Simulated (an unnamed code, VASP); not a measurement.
## Nb in VASP and in the unnamed code

```xyz
1
Lattice="-1.6231 1.6231 1.6231 1.6231 -1.6231 1.6231 1.6231 1.6231 -1.6231" Properties=species:S:1:pos:R:3 pbc="T T T"
Nb    0.0000    0.0000    0.0000
```

Alike in both runs: task single point; functional LDA; k mesh 4 × 4 × 4; occupations fermi-dirac, width 0.1 eV; no spin polarisation.

|  | VASP | unnamed code |
| --- | --- | --- |
| version | VASP 6.6.1 | unnamed code |
| potentials or method | VASP PAW LDA potentials, release 64 (Nb_sv), cutoff 520 eV | plane waves (420 eV) with PAW, scalar-relativistic |
| valence electrons in the cell | 13 | 13 |

|  | VASP | unnamed code | unnamed code less VASP |
| --- | --- | --- | --- |
| pressure (GPa) | 5.9 | 6.0 | +0.15 |

LDA's correlation is that of Perdew and Zunger in VASP and of Perdew and Wang (1992) in the unnamed code.

The k mesh is coarse, so the values compare programs but aren't converged.

How long it took:

|  | VASP | unnamed code |
| --- | --- | --- |
| wall time | not given | 0.24 s |
| run on | 1 core | 2 threads |
| processor | Intel Xeon 8259CL | Arm Neoverse V2 |
| launch command | `mpirun -np 1 vasp_std > vasp.out` | `dft run input.yaml --threads 2 --pin off --max-ram 5120MiB --backend cpu --events-out ev --progress --plain --runs-dir out` |

Each run was timed once on a host shared with other jobs, which can slow it. A time includes anything else that the run computed. The unnamed code was a development build. These times show the scale of the cost.
